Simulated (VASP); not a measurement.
The system is ZrSi2.

```
CELL_PARAMETERS angstrom
4.05439 -2.29918 0.00000
4.05439 2.29918 0.00000
0.00000 0.00000 4.47790
ATOMIC_POSITIONS crystal
Zr 0.78000 0.22000 0.75000
Zr 0.22000 0.78000 0.25000
Si 0.89000 0.45000 0.25000
Si 0.55000 0.11000 0.25000
Si 0.45000 0.89000 0.75000
Si 0.11000 0.55000 0.75000
```

The cell was generated, and may not be a known phase.

```yaml
Program: VASP 6.6.1
Task: relaxation of cell and atoms
Functional: PBE
Potentials_or_basis: VASP PAW PBE potentials, release 64 (Zr_sv, Si)
Cutoff: 600 eV
k_mesh: 4 × 4 × 4
Occupations: gaussian, width 0.2 eV
Spin: no spin polarisation
```

At the start: pressure 34.5 GPa; volume 13.91 Å³/atom.

**Question.** Where does the relaxation end?

**Answer.** Over 16 steps the energy falls by 377.5 meV/atom and the volume is 16.48 Å³/atom (+18.4 %); space group Cmcm (No. 63, to 0.1 Å) before, I4/mmm (No. 139, to 0.1 Å).

The path:
| step | energy change (eV) | largest force (eV/Å) | pressure (GPa) | volume (Å³) |
| --- | --- | --- | --- | --- |
| 1 | 0.0000 | 1.2661 | 34.48 | 83.48 |
| 2 | -0.2420 | 0.3729 | -17.57 | 125.01 |
| 3 | -1.7977 | 0.6753 | -2.10 | 102.06 |
| 4 | -1.8000 | 0.6870 | -1.34 | 101.42 |
| 5 | -1.7999 | 0.6943 | -0.87 | 101.04 |
| 6 | -1.9405 | 0.6756 | -0.60 | 100.24 |
| 7 | -2.1772 | 0.3501 | 1.54 | 97.68 |
| 8 | -2.1811 | 0.2741 | 2.22 | 97.12 |
| 9 | -2.1946 | 0.2403 | -2.85 | 101.26 |
| 10 | -2.2125 | 0.2192 | -0.78 | 99.44 |
| 11 | -2.2390 | 0.2086 | 0.44 | 98.82 |
| 12 | -2.2392 | 0.2108 | 0.57 | 98.76 |
| 13 | -2.2517 | 0.1344 | -0.69 | 99.70 |
| 14 | -2.2530 | 0.1046 | -1.20 | 100.10 |
| 15 | -2.2612 | 0.0644 | -0.56 | 99.55 |
| 16 | -2.2647 | 0.0407 | 0.25 | 98.87 |

Final structure:
```xyz
6
Lattice="4.5795 -2.3338 0.0000 4.5795 2.3338 0.0000 0.0000 0.0000 4.6256" Properties=species:S:1:pos:R:3 pbc="T T T"
Zr    4.5795   -1.1662    3.4692
Zr    4.5795    1.1662    1.1564
Si    6.3212   -1.1549    1.1564
Si    2.8377   -1.1549    1.1564
Si    6.3212    1.1549    3.4692
Si    2.8377    1.1549    3.4692
```

Caveat: the k points lie up to 0.38 Å⁻¹ apart in the final cell, too coarse for converged energies and pressures of a metal; the volume moved by over 15 % at a fixed basis, so the end points are rough; the relaxation stopped at a loose force limit of 0.08 eV/Å, so its end isn't a converged minimum.

Cost: the PBE cell relaxation behind this (6 atoms in its input) needed 8.8 min on one MPI rank of AMD EPYC 7R13 (Zen 3). Launch command: `mpirun -np 1 vasp_std > vasp.out`. The host was shared with other jobs.
